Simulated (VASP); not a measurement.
# V (Fd-3m) in VASP: further runs, part 2 of 2

VASP 6.6.1. Earlier steps stand in the parts before.

### Step 3. Relaxation of cell and atoms, PBE, collinear spin, ferromagnetic start

This run uses another cell than the first one, of 24.99 Å³/atom, 1.223 times its volume.

Contents of INCAR:

```
  PREC = Accurate
  ENCUT = 600
  EDIFF = 1E-6
  ISMEAR = -1
  SIGMA = 0.08
  LREAL = False
  LASPH = True
  NELM = 150
  ALGO = Normal
  ISIF = 3
  LWAVE = False
  LCHARG = False
  ISPIN = 2
  MAGMOM = 1.5 1.5
  LORBIT = 11
  LMAXMIX = 4
  GGA = PE
  IBRION = 2
  NSW = 100
  EDIFFG = -0.005
```

Contents of KPOINTS:

```
Automatic mesh
0
Gamma
  10 10 10
```

Contents of POSCAR:

```
V
1.0
    0.0000000000      2.9235357149      2.9235357149
    2.9235357149      0.0000000000      2.9235357149
    2.9235357149      2.9235357149      0.0000000000
V
2
Direct
    0.0000000000      0.0000000000      0.0000000000
    0.2500000000      0.2500000000      0.2500000000
```

Potentials or basis: VASP PAW PBE potentials, release 64 (V_sv).

Launch:

```
$ cat potpaw_PBE.64/V_sv/POTCAR > POTCAR
$ mpirun -np 1 vasp_std > vasp.out
```

OUTCAR:

```text
PREC = Accurate
   ENCUT = 600
   EDIFF = 1E-6
   ISMEAR = -1
   LREAL = False
   LASPH = True
   NELM = 150
   ISIF = 3
   ISPIN = 2
   LORBIT = 11
   GGA = PE
   IBRION = 2
   NSW = 100
   EDIFFG = -0.005

 ion  position               nearest neighbor table
   1  0.000  0.000  0.000-   2 2.53   2 2.53   2 2.53   2 2.53
   2  0.250  0.250  0.250-   1 2.53   1 2.53   1 2.53   1 2.53

  LATTYP: Found a face centered cubic cell.
 ALAT       =     5.8470714298

  Lattice vectors:

 A1 = (   0.0000000000,   2.9235357149,   2.9235357149)
 A2 = (   2.9235357149,   0.0000000000,   2.9235357149)
 A3 = (   2.9235357149,   2.9235357149,   0.0000000000)

Analysis of symmetry for initial positions (statically):
=====================================================================
 Subroutine PRICEL returns:
 Original cell was already a primitive cell.

 Routine SETGRP: Setting up the symmetry group for a
 face centered cubic supercell.

 Subroutine GETGRP returns: Found 48 space group operations
 (whereof 24 operations were pure point group operations)
 out of a pool of 48 trial point group operations.

The static configuration has the point symmetry T_d .
 The point group associated with its full space group is O_h .

Analysis of symmetry for dynamics (positions and initial velocities):
=====================================================================
 Subroutine PRICEL returns:
 Original cell was already a primitive cell.

 Routine SETGRP: Setting up the symmetry group for a
 face centered cubic supercell.

 Subroutine GETGRP returns: Found 48 space group operations
 (whereof 24 operations were pure point group operations)
 out of a pool of 48 trial point group operations.

The dynamic configuration has the point symmetry T_d .
 The point group associated with its full space group is O_h .

Analysis of structural, dynamic, and magnetic symmetry:
=====================================================================
 Subroutine PRICEL returns:
 Original cell was already a primitive cell.

 Routine SETGRP: Setting up the symmetry group for a
 face centered cubic supercell.

 Subroutine GETGRP returns: Found 48 space group operations
 (whereof 24 operations were pure point group operations)
 out of a pool of 48 trial point group operations.

The overall configuration has the point symmetry T_d .
[... 124 lines left out ...]
   LORBIT       =     11    0 simple, 1 ext, 2 COOP (PROOUT), +10 PAW based schemes
   GGA     = PE    functional components
   LHFCALC =     F    Hartree Fock is set to
   AEXX    =    0.0000 exact exchange contribution
   IVDW    =     0    specifies the selected vdW correction
   LEPSILON=     F    determine dielectric tensor
   LRPA    =     F    only Hartree local field effects (RPA)
 conjugate gradient relaxation of ions
 spin polarized calculation
  energy-cutoff  :      600.00
  volume of cell :       49.98
 maximum number of plane-waves:      1695
 NGX is ok and might be reduce to    36
   NGX = 17   NGY = 17   NGZ = 17

--------------------------------------- Ionic step        1  -------------------------------------------

 number of electron      26.0000006 magnetization       4.1339874

 Free energy of the ion-electron system (eV)
  ---------------------------------------------------
  ext. energy  EPLUGINS =         0.00000000
  ---------------------------------------------------
  free energy    TOTEN  =       -13.16270818 eV

  energy without entropy =      -13.08701224  energy(sigma->0) =      -13.12486021

 E-fermi :   3.8633     XC(G=0):  -9.5677

 val. band max:        3.8573104498   @ k =   0.4000   0.3000   0.0000
 cond. band min:       3.8663140012   @ k =  -0.4000   0.2000   0.1000
 fundamental gap:      0.0090035514
 Fermi energy:         3.8633465765

 spin component 1

 k-point     1 :       0.0000    0.0000    0.0000
  band No.  band energies     occupation
      1     -61.0353      1.00000
      2     -60.8138      1.00000
      3     -34.9923      1.00000
      4     -34.9923      1.00000
      5     -34.9923      1.00000
      6     -34.6023      1.00000
[... 1122 lines left out ...]
--------------------------------------- Ionic step        3  -------------------------------------------

 number of electron      25.9999998 magnetization       3.7540432

 Free energy of the ion-electron system (eV)
  ---------------------------------------------------
  ext. energy  EPLUGINS =         0.00000000
  ---------------------------------------------------
  free energy    TOTEN  =       -13.43180985 eV

  energy without entropy =      -13.36913929  energy(sigma->0) =      -13.40047457

 E-fermi :   5.3891     XC(G=0): -10.4334

 val. band max:        5.3789212088   @ k =  -0.3000   0.5000   0.2000
 cond. band min:       5.3955039201   @ k =  -0.4000   0.4000   0.2000
 fundamental gap:      0.0165827113
 Fermi energy:         5.3890526779

 spin component 1

 k-point     1 :       0.0000    0.0000    0.0000
  band No.  band energies     occupation
      1     -59.2710      1.00000
      2     -58.8227      1.00000
      3     -33.2918      1.00000
      4     -33.2918      1.00000
      5     -33.2918      1.00000
      6     -32.6226      1.00000
[... 1080 lines left out ...]
  FREE ENERGIE OF THE ION-ELECTRON SYSTEM (eV)
  ---------------------------------------------------
  free  energy   TOTEN  =       -13.4318098496 eV

  energy  without entropy=      -13.3691392917  energy(sigma->0) =      -13.40047457

 reached required accuracy - stopping structural energy minimisation

 total charge

# of ion       s       p       d       tot
------------------------------------------
    1        2.345   6.101   3.210  11.656
    2        2.345   6.101   3.210  11.656
--------------------------------------------------
tot          4.690  12.202   6.420  23.312

 magnetization (x)

# of ion       s       p       d       tot
------------------------------------------
    1        0.089   0.082   1.530   1.701
    2        0.089   0.082   1.530   1.701
--------------------------------------------------
tot          0.179   0.164   3.059   3.403
```

CONTCAR:

```text
V
   1.00000000000000
    -0.0000000000000000    2.7369037372348251    2.7369037372348251
     2.7369037372348251    0.0000000000000000    2.7369037372348251
     2.7369037372348251    2.7369037372348251   -0.0000000000000000
  V
     2
Direct
     0.0000000000000000    0.0000000000000000    0.0000000000000000
     0.2500000000000000    0.2500000000000000    0.2500000000000000

  0.00000000E+00  0.00000000E+00  0.00000000E+00
  0.00000000E+00  0.00000000E+00  0.00000000E+00
```

Run time: 2.4 min. Hardware: 1 thread of Intel Xeon 6975P-C (Granite Rapids), shared host; peak memory 0.29 GiB.

What came out:

```yaml
Free_energy: -13.4318 eV
Relaxed_volume: 20.50 Å³/atom
Relaxed_cell: a = 3.871 Å, b = 3.871 Å, c = 3.871 Å, α = 60.00°, β = 60.00°, γ = 60.00°
Space_group_after_relaxing_to_0.05_Å: Fd-3m (No. 227)
Energy_gained_by_relaxing: 134.6 meV/atom
Ionic_steps: 3
Pressure_after_relaxing: 0.0 GPa
Net_moment: 3.75 μB per cell
Site_moments: V +1.70 μB
Valence_electrons_inside_the_program's_atomic_spheres: V 11.66
```

The path:
| step | energy change (eV) | largest force (eV/Å) | pressure (GPa) | volume (Å³) |
| --- | --- | --- | --- | --- |
| 1 | 0.0000 | 0.0000 | -8.01 | 49.98 |
| 2 | -0.2680 | 0.0000 | -0.73 | 41.48 |
| 3 | -0.2691 | 0.0000 | -0.01 | 41.00 |

Final structure:
```xyz
2
Lattice="0.0000 2.7369 2.7369 2.7369 0.0000 2.7369 2.7369 2.7369 0.0000" Properties=species:S:1:pos:R:3 pbc="T T T"
V     0.0000    0.0000    0.0000
V     1.3685    1.3685    1.3685
```

Caveat: the volume moved by over 15 % at a fixed basis, so the end points are rough.

### Step 4. Single point, PBE, collinear spin, ferromagnetic start (volume scaled by 0.95)

Contents of INCAR:

```
SYSTEM = V
  ALGO = Normal
  EDIFF = 1E-6
  ENCUT = 520
  GGA = PE
  ISIF = 2
  ISMEAR = -1
  ISPIN = 2
  LASPH = .TRUE.
  LCHARG = .TRUE.
  LELF = .TRUE.
  LMAXMIX = 4
  LORBIT = 11
  LREAL = .FALSE.
  LVHAR = .TRUE.
  LWAVE = .FALSE.
  MAGMOM = 1.5 1.5
  NBANDS = 24
  NELM = 150
  PREC = Accurate
  SIGMA = 0.08
```

Contents of KPOINTS:

```
k-points
0
G
  10 10 10
  0 0 0
```

Contents of POSCAR:

```
V
1.0
    0.0000000000      2.6871381687      2.6871381687
    2.6871381687      0.0000000000      2.6871381687
    2.6871381687      2.6871381687      0.0000000000
V
2
Direct
    0.0000000000      0.0000000000      0.0000000000
    0.2500000000      0.2500000000      0.2500000000
```

Launch:

```
$ cat potpaw_PBE.64/V_sv/POTCAR > POTCAR
$ mpirun -np 1 vasp_std > vasp.out
```

Run time: 41 s. Hardware: 1 thread of Intel Xeon 6975P-C (Granite Rapids), shared host; peak memory 0.2 GiB.

Results (log left out):

* Free energy: -13.4015 eV
* Pressure: 3.7 GPa
* Net moment: 3.62 μB per cell
* Site moments: V +1.67 μB
* Valence electrons inside the program's atomic spheres: V 11.72

Levels at points of the mesh, in eV from the Fermi level:
Spin up:
| k point | band 13 | band 14 | band 15 | band 16 | band 17 | band 18 |
| --- | --- | --- | --- | --- | --- | --- |
| (0.00, 0.00, 0.00) | -1.53 | -1.53 | 0.62 | 0.62 | 0.62 | 2.85 |
| (0.50, 0.00, 0.00) | -1.53 | -1.53 | -0.59 | 1.50 | 1.50 | 2.27 |
| (0.50, 0.50, 0.00) | -0.72 | -0.72 | 0.52 | 0.52 | 2.45 | 2.45 |
Spin down:
```tsv
k point	band 7	band 8	band 9	band 10	band 11	band 12	band 13	band 14	band 15	band 16
(0.00, 0.00, 0.00)	-36.46	-36.46	-4.86	-0.62	-0.62	0.24	0.24	0.24	2.01	2.01
(0.50, 0.00, 0.00)	-36.37	-36.37	-1.45	-1.32	-0.57	-0.57	0.23	0.23	0.95	2.62
(0.50, 0.50, 0.00)	-36.28	-36.28	-1.79	-1.79	0.36	0.36	0.78	0.78	1.57	1.57
```

Caveat: the cell differs from its parent crystal (volume scaled by 0.95).

### Step 5. Single point, PBE, collinear spin, ferromagnetic start (volume scaled by 0.975)

Contents of INCAR:

```
SYSTEM = V
PREC = Accurate ; ENCUT = 520
EDIFF = 1E-6 ; ISMEAR = -1
SIGMA = 0.08 ; LREAL = .FALSE.
LASPH = .TRUE. ; NELM = 150
ALGO = Normal ; ISIF = 2
LWAVE = .FALSE. ; LCHARG = .FALSE.
ISPIN = 2 ; MAGMOM = 1.5 1.5
LORBIT = 11 ; LMAXMIX = 4
GGA = PE ; NBANDS = 24
```

Contents of KPOINTS:

```
Automatic mesh
0
G
  10 10 10
  0 0 0
```

Contents of POSCAR:

```
V
1.0
    0.0000000000      2.7105057604      2.7105057604
    2.7105057604      0.0000000000      2.7105057604
    2.7105057604      2.7105057604      0.0000000000
V
2
Direct
    0.0000000000      0.0000000000      0.0000000000
    0.2500000000      0.2500000000      0.2500000000
```

Potentials or basis: VASP PAW PBE potentials, release 64 (V_sv).

Launch:

```
$ cat potpaw_PBE.64/V_sv/POTCAR > POTCAR
$ mpirun -np 1 vasp_std > vasp.out
```

OUTCAR:

```text
SYSTEM = V
   PREC = Accurate
   ENCUT = 520
   EDIFF = 1E-6
   ISMEAR = -1
   LREAL = .FALSE.
   LASPH = .TRUE.
   NELM = 150
   ISIF = 2
   ISPIN = 2
   LORBIT = 11
   GGA = PE

 ion  position               nearest neighbor table
   1  0.000  0.000  0.000-   2 2.35   2 2.35   2 2.35   2 2.35
   2  0.250  0.250  0.250-   1 2.35   1 2.35   1 2.35   1 2.35

  LATTYP: Found a face centered cubic cell.
 ALAT       =     5.4210115208

  Lattice vectors:

 A1 = (   0.0000000000,   2.7105057604,   2.7105057604)
 A2 = (   2.7105057604,   0.0000000000,   2.7105057604)
 A3 = (   2.7105057604,   2.7105057604,   0.0000000000)

Analysis of symmetry for initial positions (statically):
=====================================================================
 Subroutine PRICEL returns:
 Original cell was already a primitive cell.

 Routine SETGRP: Setting up the symmetry group for a
 face centered cubic supercell.

 Subroutine GETGRP returns: Found 48 space group operations
 (whereof 24 operations were pure point group operations)
 out of a pool of 48 trial point group operations.

The static configuration has the point symmetry T_d .
 The point group associated with its full space group is O_h .

Analysis of symmetry for dynamics (positions and initial velocities):
=====================================================================
 Subroutine PRICEL returns:
 Original cell was already a primitive cell.

 Routine SETGRP: Setting up the symmetry group for a
 face centered cubic supercell.

 Subroutine GETGRP returns: Found 48 space group operations
 (whereof 24 operations were pure point group operations)
 out of a pool of 48 trial point group operations.

The dynamic configuration has the point symmetry T_d .
 The point group associated with its full space group is O_h .

Analysis of structural, dynamic, and magnetic symmetry:
=====================================================================
 Subroutine PRICEL returns:
 Original cell was already a primitive cell.
[... 144 lines left out ...]
 NGX is ok and might be reduce to    30
   NGX = 15   NGY = 15   NGZ = 15

 number of electron      26.0000010 magnetization       3.6932918

 Free energy of the ion-electron system (eV)
  ---------------------------------------------------
  ext. energy  EPLUGINS =         0.00000000
  ---------------------------------------------------
  free energy    TOTEN  =       -13.41949567 eV

  energy without entropy =      -13.35517388  energy(sigma->0) =      -13.38733477

 E-fermi :   5.6477     XC(G=0): -10.5657

 val. band max:        5.6397923774   @ k =   0.4000   0.2000   0.0000
 cond. band min:       5.6603189516   @ k =   0.4000   0.2000   0.0000
 fundamental gap:      0.0205265743
 Fermi energy:         5.6477310069

 spin component 1

 k-point     1 :       0.0000    0.0000    0.0000
  band No.  band energies     occupation
      1     -58.9907      1.00000
      2     -58.4956      1.00000
      3     -33.0205      1.00000
      4     -33.0205      1.00000
      5     -33.0205      1.00000
      6     -32.2988      1.00000
[... 637 lines left out ...]
     23      15.7226      0.00000
     24      16.7765      0.00000

 [... further k-points ...]

 spin component 2

 k-point     1 :       0.0000    0.0000    0.0000
  band No.  band energies     occupation
      1     -57.5157      1.00000
      2     -57.0340      1.00000
      3     -31.5410      1.00000
      4     -31.5410      1.00000
      5     -31.5410      1.00000
      6     -30.8522      1.00000
[... 637 lines left out ...]
     23      16.3908      0.00000
     24      17.5985      0.00000

 [... further k-points ...]
[... 5 lines left out ...]
  --------------------------------------------------------------------------------------
  -------------------------------------------------------------------------------------
  Total        0.4679305      0.4679305      0.4679305      0.0000000      0.0000000      0.0000000
  in kB       18.8239574     18.8239574     18.8239574      0.0000000      0.0000000      0.0000000
  external PRESSURE =      18.8239574 kB  Pullay stress =       0.0000000 kB

 VOLUME and BASIS-vectors are now :
 -----------------------------------------------------------------------------
  energy-cutoff  :      520.00
  volume of cell :       39.83
      direct lattice vectors                 reciprocal lattice vectors
     0.000000000  2.710505760  2.710505760    -0.184467418  0.184467418  0.184467418
     2.710505760  0.000000000  2.710505760     0.184467418 -0.184467418  0.184467418
     2.710505760  2.710505760  0.000000000     0.184467418  0.184467418 -0.184467418

 POSITION                                       TOTAL-FORCE (eV/Angst)
 -----------------------------------------------------------------------------------
      0.00000      0.00000      0.00000         0.000000      0.000000     -0.000000
      1.35525      1.35525      1.35525        -0.000000     -0.000000      0.000000
 -----------------------------------------------------------------------------------
    total drift:                                0.000000     -0.000000      0.000000

  FREE ENERGIE OF THE ION-ELECTRON SYSTEM (eV)
  ---------------------------------------------------
  free  energy   TOTEN  =       -13.4194956721 eV

  energy  without entropy=      -13.3551738750  energy(sigma->0) =      -13.38733477

 total charge

# of ion       s       p       d       tot
------------------------------------------
    1        2.348   6.104   3.238  11.691
    2        2.348   6.104   3.238  11.691
--------------------------------------------------
tot          4.697  12.209   6.476  23.382

 magnetization (x)

# of ion       s       p       d       tot
------------------------------------------
    1        0.093   0.083   1.511   1.687
    2        0.093   0.083   1.511   1.687
--------------------------------------------------
tot          0.186   0.167   3.021   3.375
```

It took 50 s on 1 thread of Intel Xeon 6975P-C (Granite Rapids), shared host; peak memory 0.22 GiB.

Results:

```yaml
Free_energy: -13.4195 eV
Pressure: 1.9 GPa
Net_moment: 3.69 μB per cell
Site_moments: V +1.69 μB
Valence_electrons_inside_the_program's_atomic_spheres: V 11.69
```

Caveat: the cell differs from its parent crystal (volume scaled by 0.975).

### Step 6. Single point, PBE, collinear spin, ferromagnetic start

Contents of INCAR:

```
ALGO = Normal ; EDIFF = 1E-6
ENCUT = 520 ; GGA = PE
ISIF = 2 ; ISMEAR = -1
ISPIN = 2 ; LASPH = True
LCHARG = False ; LMAXMIX = 4
LORBIT = 11 ; LREAL = False
LWAVE = False ; MAGMOM = 1.5 1.5
NBANDS = 24 ; NELM = 150
PREC = Accurate ; SIGMA = 0.08
```

Contents of KPOINTS:

```
k-points
0
Gamma
  10 10 10
```

Contents of POSCAR:

```
V
1.0
    0.0000000000      2.7334772435      2.7334772435
    2.7334772435      0.0000000000      2.7334772435
    2.7334772435      2.7334772435      0.0000000000
V
2
Direct
    0.0000000000      0.0000000000      0.0000000000
    0.2500000000      0.2500000000      0.2500000000
```

Potentials or basis: VASP PAW PBE potentials, release 64 (V_sv).

Launch:

```
$ cat potpaw_PBE.64/V_sv/POTCAR > POTCAR
$ mpirun -np 1 vasp_std > vasp.out
```

Wall time 46 s (1 thread of Intel Xeon 6975P-C (Granite Rapids), shared host); peak memory 0.21 GiB.

Results (log left out):

```
Free energy                                           : -13.4266 eV
Pressure                                              : 0.3 GPa
Net moment                                            : 3.75 μB per cell
Site moments                                          : V +1.70 μB
Valence electrons inside the program's atomic spheres : V 11.66
```

Levels at points of the mesh, in eV from the Fermi level:
Spin up:
| k point | band 13 | band 14 | band 15 | band 16 | band 17 | band 18 |
| --- | --- | --- | --- | --- | --- | --- |
| (0.00, 0.00, 0.00) | -1.52 | -1.52 | 0.53 | 0.53 | 0.53 | 2.62 |
| (0.50, 0.00, 0.00) | -1.51 | -1.51 | -0.68 | 1.35 | 1.35 | 2.08 |
| (0.50, 0.50, 0.00) | -0.85 | -0.85 | 0.46 | 0.46 | 2.24 | 2.24 |
Spin down:
```csv
k point,band 9,band 10,band 11,band 12,band 13,band 14
"(0.00, 0.00, 0.00)",-4.73,-0.51,-0.51,0.28,0.28,0.28
"(0.50, 0.00, 0.00)",-1.46,-1.19,-0.46,-0.46,0.28,0.28
"(0.50, 0.50, 0.00)",-1.61,-1.61,0.41,0.41,0.67,0.67
```

### Step 7. The runs side by side

```tsv
task	cell	cutoff (eV)	gap on the mesh (eV)	pressure (GPa)	moment (μB)
single point	a = 3.866 Å, angles 60.0°, 2 atoms	520	none	0.3	3.75
relaxation of cell and atoms	relaxed from a = 4.135 Å, angles 60.0°, 2 atoms	600	none	0.0	3.75
single point	a = 3.800 Å, angles 60.0°, 2 atoms	520	none	3.7	3.62
single point	a = 3.833 Å, angles 60.0°, 2 atoms	520	none	1.9	3.69
```

Alike in all rows: level PBE; potentials or basis VASP PAW PBE potentials, release 64 (V_sv); spin collinear, ferromagnetic start; k mesh 10 × 10 × 10; smearing fermi-dirac 0.08 eV.

Caveats: the volume moved by over 15 % at a fixed basis, so the end points are rough (some runs).

Absolute energies hang on the potentials; compare differences alone.
